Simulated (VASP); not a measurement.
# SiC in VASP: single point with LDA

Aim: the single point of SiC with LDA.

Program: VASP 6.6.1. These are calculated values, not measurements. Logs are shortened: lines on timing, memory, paths and dates and some standing lists are left out, and cuts for length are marked.

## (1) The cell of the first run

The cell holds a slab with vacuum, 8 atoms: a = 6.154 Å, b = 6.154 Å, c = 20.880 Å, α = 90.00°, β = 90.00°, γ = 120.00°.

## (2) Single point, LDA

File INCAR:

```
ALGO = Normal
DIPOL = 0.5 0.5 0.647
EDIFF = 1E-6
ENCUT = 520
GGA_COMPAT = F
IDIPOL = 3
ISIF = 2
ISMEAR = 0
LASPH = T
LCHARG = F
LDIPOL = T
LREAL = F
LWAVE = F
NBANDS = 26
NELM = 120
NELMDL = -8
PREC = Accurate
SIGMA = 0.04
```

File KPOINTS:

```
k-points
0
Gamma
  6 6 1
```

File POSCAR:

```
SiC
1.0
    0.0000000000      6.1538535207      0.0000000000
   -5.3293934801     -3.0769267604      0.0000000000
    0.0000000000      0.0000000000     20.8800000000
Si C
4 4
Direct
    0.1666666667      0.3333333333      0.6458741694
    0.1649772364      0.8318748466      0.6458565470
    0.6656113009      0.3329145339      0.6467942495
    0.6652139324      0.8335573280      0.6458743882
    0.3322847691      0.1651819044      0.6471407219
    0.3322900117      0.6662598120      0.6467782435
    0.8333566985      0.1673316719      0.6471582793
    0.8312041715      0.6662392227      0.6471418134
```

Potentials or basis: VASP PAW LDA potentials, release 64 (Si, C).

Started as:

```sh
> cat potpaw_LDA.64/Si/POTCAR potpaw_LDA.64/C/POTCAR > POTCAR
> mpirun -np 1 vasp_std > vasp.out
```

OUTCAR:

```text
EDIFF = 1E-6
   ENCUT = 520
   ISIF = 2
   ISMEAR = 0
   LASPH = T
   LREAL = F
   NELM = 120
   NELMDL = -8
   PREC = Accurate

 ion  position               nearest neighbor table
   1  0.167  0.333  0.646-   6 1.77   7 1.78   5 1.78   3 3.07   4 3.07   2 3.07   2 3.08   4 3.08
                             3 3.08
   2  0.165  0.832  0.646-   6 1.77   5 1.78   8 1.78   3 3.07   1 3.07   4 3.07   4 3.08   1 3.08
                             3 3.08
   3  0.666  0.333  0.647-   8 1.78   5 1.78   7 1.78   1 3.07   4 3.07   2 3.07   2 3.08   4 3.08
                             1 3.08
   4  0.665  0.834  0.646-   6 1.77   8 1.78   7 1.78   3 3.07   1 3.07   2 3.07   2 3.08   1 3.08
                             3 3.08
   5  0.332  0.165  0.647-   3 1.78   2 1.78   1 1.78
   6  0.332  0.666  0.647-   4 1.77   1 1.77   2 1.77
   7  0.833  0.167  0.647-   3 1.78   1 1.78   4 1.78
   8  0.831  0.666  0.647-   3 1.78   4 1.78   2 1.78

  LATTYP: Found a hexagonal cell.
 ALAT       =     6.1538535207
 C/A-ratio  =     3.3929959382

  Lattice vectors:

 A1 = (   0.0000000000,   6.1538535207,   0.0000000000)
 A2 = (  -5.3293934801,  -3.0769267604,   0.0000000000)
 A3 = (   0.0000000000,   0.0000000000,  20.8800000000)

Analysis of symmetry for initial positions (statically):
=====================================================================
 Subroutine PRICEL returns:
 Original cell was already a primitive cell.

 Routine SETGRP: Setting up the symmetry group for a
 hexagonal supercell.

 Subroutine GETGRP returns: Found  1 space group operations
 (whereof  1 operations were pure point group operations)
 out of a pool of 24 trial point group operations.

The static configuration has the point symmetry C_1 .

Analysis of symmetry for dynamics (positions and initial velocities):
=====================================================================
 Subroutine PRICEL returns:
 Original cell was already a primitive cell.

 Routine SETGRP: Setting up the symmetry group for a
 hexagonal supercell.

 Subroutine GETGRP returns: Found  1 space group operations
 (whereof  1 operations were pure point group operations)
 out of a pool of 24 trial point group operations.

The dynamic configuration has the point symmetry C_1 .

 Subroutine INISYM returns: Found  1 space group operations
 (whereof  1 operations are pure point group operations),
 and found     1 'primitive' translations

----------------------------------------------------------------------------------------

                                     Primitive cell
[... 113 lines left out ...]
   ISMEAR =     0;   SIGMA  =   0.04  broadening in eV -4-tet -1-fermi 0-gaus
   EFERMI_NEDOS =   21; number of points for ismear=-14 and -15
   IALGO  =     38    algorithm
   IMIX   =      4    mixing-type and parameters
     AMIX     =   0.40;   BMIX     =  1.00
     AMIX_MAG =   1.60;   BMIX_MAG =  1.00
  volume/ion in A,a.u.               =      85.60       577.65
  Fermi-wavevector in a.u.,A,eV,Ry     =   0.589666  1.114308  4.730833  0.347706
  Thomas-Fermi vector in A             =   1.637409
   LORBIT       =      0    0 simple, 1 ext, 2 COOP (PROOUT), +10 PAW based schemes
   GGA     = CA    functional components
   LHFCALC =     F    Hartree Fock is set to
   AEXX    =    0.0000 exact exchange contribution
   IVDW    =     0    specifies the selected vdW correction
   LEPSILON=     F    determine dielectric tensor
   LRPA    =     F    only Hartree local field effects (RPA)
 non-spin polarized calculation
 Gauss-broadening in eV      SIGMA  =   0.04
  energy-cutoff  :      520.00
  volume of cell :      684.79
 maximum number of plane-waves:     18509
 NGX is ok and might be reduce to    48
   NGX = 23   NGY = 23   NGZ = 77

 dipolmoment           0.000000      0.000000     -0.000000 electrons x Angstroem

 number of electron      31.9999998 magnetization

 dipolmoment           0.000000      0.000000      0.019445 electrons x Angstroem

 Free energy of the ion-electron system (eV)
  ---------------------------------------------------
  ext. energy  EPLUGINS =         0.00000000
  ---------------------------------------------------
  free energy    TOTEN  =       -61.38291415 eV

  energy without entropy =      -61.38291415  energy(sigma->0) =      -61.38291415

 E-fermi :  -3.4455     XC(G=0):  -2.1423

 val. band max:       -3.6560622692   @ k =   0.3333   0.3333   0.0000
 cond. band min:      -1.1663463612   @ k =   0.0000   0.0000   0.0000
 fundamental gap:      2.4897159080
 Fermi energy:        -3.4455432998

 k-point     1 :       0.0000    0.0000    0.0000
  band No.  band energies     occupation
      1     -17.2971      2.00000
      2     -14.2625      2.00000
      3     -14.2369      2.00000
      4     -14.2368      2.00000
      5     -11.5796      2.00000
      6     -11.5795      2.00000
[... 569 lines left out ...]
     25       2.8560      0.00000
     26       2.8586      0.00000

------------------------ aborting loop because EDIFF is reached ----------------------------------------

 vacuum level on the upper side and lower side of the slab       (xc-potential included)        -0.048        -0.151

  FORCE on cell =-STRESS in cart. coord.  units (eV):
  Direction    XX          YY          ZZ          XY          YZ          ZX
  --------------------------------------------------------------------------------------
  -------------------------------------------------------------------------------------
  Total       -1.4851568     -1.4852287     -0.0400347      0.0000634      0.0000767      0.0000265
  in kB       -3.4747810     -3.4749493     -0.0936681      0.0001483      0.0001795      0.0000620
  external PRESSURE =      -2.3477995 kB  Pullay stress =       0.0000000 kB

 VOLUME and BASIS-vectors are now :
 -----------------------------------------------------------------------------
  energy-cutoff  :      520.00
  volume of cell :      684.79
      direct lattice vectors                 reciprocal lattice vectors
     0.000000000  6.153853521  0.000000000    -0.093819306  0.162499805  0.000000000
    -5.329393480 -3.076926760  0.000000000    -0.187638613  0.000000000  0.000000000
     0.000000000  0.000000000 20.880000000     0.000000000  0.000000000  0.047892720

 POSITION                                       TOTAL-FORCE (eV/Angst)
 -----------------------------------------------------------------------------------
     -1.77646      0.00000     13.48585         0.103926      0.012559      0.156669
     -4.43339     -1.54437     13.48548        -0.040212     -0.096316      0.158897
     -1.77423      3.07172     13.50506         0.000155      0.000459      0.022563
     -4.44235      1.52883     13.48586        -0.063816      0.083406      0.156689
     -0.88032      1.53658     13.51230        -0.063355     -0.054066     -0.121093
     -3.55076     -0.00517     13.50473         0.000261     -0.000504     -0.131043
     -0.89178      4.61349     13.51266         0.079034     -0.027744     -0.121512
     -3.55065      3.06514     13.51232        -0.015993      0.082206     -0.121169
 -----------------------------------------------------------------------------------
    total drift:                               -0.000013      0.000019      0.000049

  FREE ENERGIE OF THE ION-ELECTRON SYSTEM (eV)
  ---------------------------------------------------
  free  energy   TOTEN  =       -61.3829141523 eV

  energy  without entropy=      -61.3829141523  energy(sigma->0) =      -61.38291415

 vacuum level on the upper side and lower side of the slab         1.603         1.498
```

OSZICAR:

```text
N       E                     dE             d eps       ncg     rms          rms(c)
DAV:   1     0.242327181424E+03    0.24233E+03   -0.95940E+03  1072   0.831E+02
DAV:   2    -0.192594604888E+02   -0.26159E+03   -0.24637E+03  1700   0.181E+02
[... 18 lines left out ...]
DAV:  21    -0.613828549080E+02   -0.82319E-04   -0.42684E-06  1170   0.622E-03    0.308E-03
DAV:  22    -0.613828867144E+02   -0.31806E-04   -0.97874E-07  1034   0.316E-03    0.865E-04
DAV:  23    -0.613829022503E+02   -0.15536E-04   -0.78299E-07  1036   0.210E-03    0.522E-04
DAV:  24    -0.613829073813E+02   -0.51310E-05   -0.13976E-07   916   0.103E-03    0.515E-04
DAV:  25    -0.613829118198E+02   -0.44385E-05   -0.87710E-08   938   0.666E-04    0.398E-04
DAV:  26    -0.613829132887E+02   -0.14688E-05   -0.16930E-08  1062   0.389E-04    0.182E-04
DAV:  27    -0.613829141523E+02   -0.86359E-06   -0.55316E-09   854   0.254E-04
   1 F= -.61382914E+02 E0= -.61382914E+02  d E =-.117148E-14
```

Run time: 19 min. Hardware: 1 thread of Oxide Virtual Turin-like, shared host; peak memory 0.66 GiB.

Results:

```yaml
Free_energy: -61.3829 eV
Largest_force: 0.190 eV/Å
Band_gap_on_the_k_mesh: 2.49 eV
```

Forces in eV/Å, atoms in the order of the input:
```
Si   0.104  0.013  0.157
Si  -0.040 -0.096  0.159
Si   0.000  0.000  0.023
Si  -0.064  0.083  0.157
C   -0.063 -0.054 -0.121
C    0.000 -0.001 -0.131
C    0.079 -0.028 -0.122
C   -0.016  0.082 -0.121
```
